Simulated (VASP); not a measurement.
# Hg3P2S2 (P1) in VASP: single point with revPBE

Aim: the single point of Hg3P2S2 with revPBE.

Everything below comes from runs of VASP 6.6.1. Logs are shortened: lines on timing, memory, paths and dates and some standing lists are left out, and cuts for length are marked.

**1. The cell of the first run**

The typed cell holds 14 atoms: a = 7.185 Å, b = 7.185 Å, c = 7.185 Å, α = 109.47°, β = 109.47°, γ = 109.47°.

**2. Single point, revPBE**

INCAR

```
PREC = Accurate
ENCUT = 520
EDIFF = 1E-6
ISMEAR = -1
SIGMA = 0.1
LREAL = F
LASPH = T
NELM = 80
ALGO = Normal
ISIF = 2
LWAVE = F
LCHARG = F
GGA = RE
NBANDS = 71
```

KPOINTS

```
regular mesh
0
Gamma
  3 3 3
```

POSCAR

```
Hg3P2S2
1.0
   -4.1483760000      4.1483760000      4.1483760000
    4.1483760000     -4.1483760000      4.1483760000
    4.1483760000      4.1483760000     -4.1483760000
P S Hg
4 4 6
Direct
    0.0709247426      0.0777409039      0.0843014230
    0.5008709432      0.0088030834      0.3911910348
    0.4345681298      0.4994069969      0.0117091604
   -0.0242732337      0.4073400049      0.4921084781
    0.6001930635      0.6009333532      0.5930829317
    0.4931619024      0.0010853645      0.9169336386
    0.8954131689      0.4932092703     -0.0159667301
    0.0254996172      0.9306641924      0.5159546772
    0.2554892565      0.5859494173      0.3297403610
    0.7455486195      0.9169681099      0.1735005458
    0.3233172451      0.2483706877      0.5768704428
    0.1660144837      0.7447038311      0.9231284724
    0.5847367741      0.3363856121      0.2520487535
    0.9253787506      0.1645201640      0.7463073502
```

Potentials or basis: VASP PAW PBE potentials, release 64 (P, S, Hg).

Run with:

```bash
> cat potpaw_PBE.64/P/POTCAR potpaw_PBE.64/S/POTCAR potpaw_PBE.64/Hg/POTCAR > POTCAR
> mpirun -np 1 vasp_std > vasp.out
```

OUTCAR:

```text
PREC = Accurate
   ENCUT = 520
   EDIFF = 1E-6
   ISMEAR = -1
   LREAL = F
   LASPH = T
   NELM = 80
   ISIF = 2
   GGA = RE

 ion  position               nearest neighbor table
   1  0.071  0.078  0.084-  10 2.63  14 2.67  12 2.70  11 2.94   9 3.02  13 3.08
   2  0.501  0.009  0.391-  11 2.73   9 2.75  14 2.77  10 2.81  13 2.82  12 2.83
   3  0.435  0.499  0.012-  13 2.54  10 2.61  11 2.70   9 2.97  14 3.04  12 3.07
   4  0.976  0.407  0.492-  13 2.52  12 2.70   9 2.81  10 2.93  14 2.94  11 3.04
   5  0.600  0.601  0.593-  13 2.49   9 2.51  11 2.58
   6  0.493  0.001  0.917-  13 2.46  12 2.48  10 2.51
   7  0.895  0.493  0.984-  12 2.45  14 2.54   9 2.60
   8  0.025  0.931  0.516-  11 2.33  14 2.41  10 2.55
   9  0.255  0.586  0.330-   5 2.51   7 2.60   2 2.75   4 2.81   3 2.97   1 3.02  12 3.42  13 3.49
                            11 3.52  14 3.53
  10  0.746  0.917  0.174-   6 2.51   8 2.55   3 2.61   1 2.63   2 2.81   4 2.93  14 3.44  11 3.48
                            12 3.49  13 3.52
  11  0.323  0.248  0.577-   8 2.33   5 2.58   3 2.70   2 2.73   1 2.94   4 3.04  14 3.42  10 3.48
                             9 3.52  13 3.53
  12  0.166  0.745  0.923-   7 2.45   6 2.48   4 2.70   1 2.70   2 2.83   3 3.07   9 3.42  14 3.49
                            10 3.49  13 3.57
  13  0.585  0.336  0.252-   6 2.46   5 2.49   4 2.52   3 2.54   2 2.82   1 3.08   9 3.49  10 3.52
                            11 3.53  12 3.57
  14  0.925  0.165  0.746-   8 2.41   7 2.54   1 2.67   2 2.77   4 2.94   3 3.04  11 3.42  10 3.44
                            12 3.49   9 3.53

  LATTYP: Found a body centered cubic cell.
 ALAT       =     8.2967520000

  Lattice vectors:

 A1 = (  -4.1483760000,   4.1483760000,   4.1483760000)
 A2 = (   4.1483760000,  -4.1483760000,   4.1483760000)
 A3 = (   4.1483760000,   4.1483760000,  -4.1483760000)

Analysis of symmetry for initial positions (statically):
=====================================================================
 Subroutine PRICEL returns:
 Original cell was already a primitive cell.

 Routine SETGRP: Setting up the symmetry group for a
 body centered cubic supercell.

 Subroutine GETGRP returns: Found  1 space group operations
 (whereof  1 operations were pure point group operations)
 out of a pool of 48 trial point group operations.

The static configuration has the point symmetry C_1 .

Analysis of symmetry for dynamics (positions and initial velocities):
=====================================================================
 Subroutine PRICEL returns:
 Original cell was already a primitive cell.

 Routine SETGRP: Setting up the symmetry group for a
 body centered cubic supercell.

 Subroutine GETGRP returns: Found  1 space group operations
 (whereof  1 operations were pure point group operations)
 out of a pool of 48 trial point group operations.

The dynamic configuration has the point symmetry C_1 .

 Subroutine INISYM returns: Found  1 space group operations
 (whereof  1 operations are pure point group operations),
 and found     1 'primitive' translations

----------------------------------------------------------------------------------------

                                     Primitive cell

  volume of cell :     285.5580

  direct lattice vectors                    reciprocal lattice vectors
    -4.148376000  4.148376000  4.148376000     0.000000000  0.120529094  0.120529094
     4.148376000 -4.148376000  4.148376000     0.120529094  0.000000000  0.120529094
     4.148376000  4.148376000 -4.148376000     0.120529094  0.120529094  0.000000000

  length of vectors
     7.185198001  7.185198001  7.185198001     0.170453879  0.170453879  0.170453879

  position of ions in fractional coordinates (direct lattice)
     0.070924743  0.077740904  0.084301423
     0.500870943  0.008803083  0.391191035
     0.434568130  0.499406997  0.011709160
     0.975726766  0.407340005  0.492108478
     0.600193064  0.600933353  0.593082932
     0.493161902  0.001085364  0.916933639
     0.895413169  0.493209270  0.984033270
     0.025499617  0.930664192  0.515954677
     0.255489256  0.585949417  0.329740361
     0.745548619  0.916968110  0.173500546
     0.323317245  0.248370688  0.576870443
     0.166014484  0.744703831  0.923128472
     0.584736774  0.336385612  0.252048753
     0.925378751  0.164520164  0.746307350

[... 36 lines left out ...]
     0.000000000  0.000000000  0.000000000

 Subroutine IBZKPT returns following result:
 ===========================================

 Found     14 irreducible k-points:

 Following reciprocal coordinates:
            Coordinates               Weight
  0.000000  0.000000  0.000000      1.000000
  0.333333  0.000000  0.000000      2.000000
  0.000000  0.333333  0.000000      2.000000
  0.000000  0.000000  0.333333      2.000000
  0.333333  0.000000 -0.333333      2.000000
  0.333333 -0.333333  0.000000      2.000000
  0.000000  0.333333 -0.333333      2.000000
  0.333333  0.333333  0.000000      2.000000
  0.000000  0.333333  0.333333      2.000000
  0.333333  0.000000  0.333333      2.000000
 -0.333333 -0.333333 -0.333333      2.000000
 -0.333333  0.333333  0.333333      2.000000
  0.333333 -0.333333  0.333333      2.000000
  0.333333  0.333333 -0.333333      2.000000
   k-points           NKPTS =     14   k-points in BZ     NKDIM =     14   number of bands    NBANDS=     71
   number of dos      NEDOS =    301   number of ions     NIONS =     14
   total plane-waves  NPLWV = 157464
   dimension x,y,z NGX =    54 NGY =   54 NGZ =   54
   dimension x,y,z NGXF=   108 NGYF=  108 NGZF=  108
   ions per type =               4   4   6
   NGX,Y,Z   is equivalent  to a cutoff of  12.49, 12.49, 12.49 a.u.
   NGXF,Y,Z  is equivalent  to a cutoff of  24.99, 24.99, 24.99 a.u.
 SYSTEM =  unknown system
   PREC   = accura    normal or accurate (medium, high low for compatibility)
   ISTART =      0    job   : 0-new  1-cont  2-samecut
   ICHARG =      2    charge: 1-file 2-atom 10-const
   ISPIN  =      1    spin polarized calculation?
   LNONCOLLINEAR =      F non collinear calculations
   LSORBIT =      F    spin-orbit coupling
   LASPH  =      T    aspherical Exc in radial PAW
   ENCUT  =  520.0 eV  38.22 Ry    6.18 a.u.  13.36 13.36 13.36*2*pi/ulx,y,z
   NELM   =     80;   NELMIN=  2; NELMDL= -5     # of ELM steps
   EDIFF  = 0.1E-05   stopping-criterion for ELM
   LREAL  =      F    real-space projection
   EDIFFG = 0.1E-04   stopping-criterion for IOM
   NSW    =      0    number of steps for IOM
   IBRION =     -1    ionic relax: 0-MD 1-quasi-New 2-CG
   NFREE  =      0    steps in history (QN), initial steepest desc. (CG)
   ISIF   =      2    stress and relaxation
   ISYM   =      2    0-nonsym 1-usesym 2-fastsym
   POTIM  = 0.5000    time-step for ionic-motion
   TEBEG  =    0.0;   TEEND  =   0.0 temperature during run
   PSTRESS=    0.0 pullay stress
   NELECT =     116.0000    total number of electrons
   NUPDOWN=      -1.0000    fix difference up-down
   EMIN   =  10.00;   EMAX   =-10.00  energy-range for DOS
   EFERMI =   0.00;   METHOD = LEGACY
   ISMEAR =    -1;   SIGMA  =   0.10  broadening in eV -4-tet -1-fermi 0-gaus
   EFERMI_NEDOS =   21; number of points for ismear=-14 and -15
   IALGO  =     38    algorithm
   IMIX   =      4    mixing-type and parameters
     AMIX     =   0.40;   BMIX     =  1.00
     AMIX_MAG =   1.60;   BMIX_MAG =  1.00
  volume/ion in A,a.u.               =      20.40       137.65
  Fermi-wavevector in a.u.,A,eV,Ry     =   1.212447  2.291192 20.000937  1.470027
  Thomas-Fermi vector in A             =   2.347931
   LORBIT       =      0    0 simple, 1 ext, 2 COOP (PROOUT), +10 PAW based schemes
   GGA     = RE    functional components
   LHFCALC =     F    Hartree Fock is set to
   AEXX    =    0.0000 exact exchange contribution
   IVDW    =     0    specifies the selected vdW correction
   LEPSILON=     F    determine dielectric tensor
   LRPA    =     F    only Hartree local field effects (RPA)
 non-spin polarized calculation
  energy-cutoff  :      520.00
  volume of cell :      285.56
 maximum number of plane-waves:      7707
 NGX is ok and might be reduce to    54

 number of electron     116.0000003 magnetization

 Free energy of the ion-electron system (eV)
  ---------------------------------------------------
  ext. energy  EPLUGINS =         0.00000000
  ---------------------------------------------------
  free energy    TOTEN  =       -25.24222474 eV

  energy without entropy =      -24.89733877  energy(sigma->0) =      -25.06978175

 E-fermi :   4.5077     XC(G=0): -10.4346

 val. band max:        4.4932973983   @ k =   0.3333   0.0000   0.3333
 cond. band min:       4.5179819142   @ k =  -0.3333  -0.3333  -0.3333
 fundamental gap:      0.0246845159
 Fermi energy:         4.5076604779

 k-point     1 :       0.0000    0.0000    0.0000
  band No.  band energies     occupation
      1      -9.7226      2.00000
      2      -8.8591      2.00000
      3      -8.5606      2.00000
      4      -8.4894      2.00000
      5      -6.8667      2.00000
      6      -5.7583      2.00000
[... 1011 lines left out ...]
     69       9.3277      0.00000
     70       9.8309      0.00000
 [bands above 70 left out]

------------------------ aborting loop because EDIFF is reached ----------------------------------------

  FORCE on cell =-STRESS in cart. coord.  units (eV):
  Direction    XX          YY          ZZ          XY          YZ          ZX
  --------------------------------------------------------------------------------------
  -------------------------------------------------------------------------------------
  Total       16.1326133     16.3645403     15.1665950     -0.1939221     -0.1494865     -0.1894481
  in kB       90.5150875     91.8163579     85.0950588     -1.0880367     -0.8387222     -1.0629346
  external PRESSURE =      89.1421681 kB  Pullay stress =       0.0000000 kB

 VOLUME and BASIS-vectors are now :
 -----------------------------------------------------------------------------
  energy-cutoff  :      520.00
  volume of cell :      285.56
      direct lattice vectors                 reciprocal lattice vectors
    -4.148376000  4.148376000  4.148376000     0.000000000  0.120529094  0.120529094
     4.148376000 -4.148376000  4.148376000     0.120529094  0.000000000  0.120529094
     4.148376000  4.148376000 -4.148376000     0.120529094  0.120529094  0.000000000

 POSITION                                       TOTAL-FORCE (eV/Angst)
 -----------------------------------------------------------------------------------
      0.37799      0.32144      0.26701         0.086299     -0.037553     -0.071206
     -0.41847      3.66409      0.49151         0.130231      0.400591     -0.350674
      0.31755     -0.22040      3.82591         0.062365     -0.251137      0.232122
     -0.31643      4.39933      3.69603        -0.080915      0.454888      0.530894
      2.46340      2.45726      2.52239         0.653208      0.295993     -0.222430
      1.76247      5.84510     -1.75346        -0.939142     -0.880504      0.342419
      2.41365      5.75063      1.67839         0.179234      0.070194     -0.653772
      5.89534     -1.61459      1.82615        -1.150732      0.605170     -1.523083
      2.73876     -0.00299      2.12272         0.491179     -0.335023     -0.263196
      1.43086      0.00863      6.17700        -0.715745      0.151392      0.090669
      2.08217      2.70398     -0.02150         0.282095      0.602024      1.878128
      6.23011      1.42886     -0.05148        -0.192969     -0.615622      0.220467
      0.01534      2.07585      2.77557         0.255675     -0.341928      0.437799
     -0.06036      6.25229      1.42535         0.939216     -0.118487     -0.648138
 -----------------------------------------------------------------------------------
    total drift:                                0.000108     -0.000271      0.000249

  FREE ENERGIE OF THE ION-ELECTRON SYSTEM (eV)
  ---------------------------------------------------
  free  energy   TOTEN  =       -25.2422247426 eV

  energy  without entropy=      -24.8973387656  energy(sigma->0) =      -25.06978175
```

Run time: 8.4 min. Hardware: 1 thread of Intel Xeon 8481C, shared host; peak memory 0.53 GiB.

Results:

```yaml
Free_energy: -25.2422 eV
Pressure: 8.9 GPa
Largest_force: 2.003 eV/Å
Band_gap_on_the_k_mesh: zero (bands 58 and 59 overlap by 0.48 eV)
```

Forces on the atoms (eV/Å):
```
P    0.086 -0.038 -0.071
P    0.130  0.401 -0.351
P    0.062 -0.251  0.232
P   -0.081  0.455  0.531
S    0.653  0.296 -0.222
S   -0.939 -0.881  0.342
S    0.179  0.070 -0.654
S   -1.151  0.605 -1.523
Hg   0.491 -0.335 -0.263
Hg  -0.716  0.151  0.091
Hg   0.282  0.602  1.878
Hg  -0.193 -0.616  0.220
Hg   0.256 -0.342  0.438
Hg   0.939 -0.118 -0.648
```

Levels at points of the mesh, in eV from the Fermi level:
| k point | band 53 | band 54 | band 55 | band 56 | band 57 | band 58 | band 59 | band 60 | band 61 | band 62 |
| --- | --- | --- | --- | --- | --- | --- | --- | --- | --- | --- |
| (0.00, 0.00, 0.00) | -0.59 | -0.48 | -0.45 | -0.40 | -0.33 | -0.20 | -0.19 | 0.35 | 0.47 | 0.64 |

Caveat: the cell stands under pressure; the PAW data sets were made with another functional, which shifts forces and pressure a little; spin-orbit coupling is left out, which moves the levels of the heavy elements.

The gap in the log of VASP goes by the Fermi energy; the results here count the filled bands.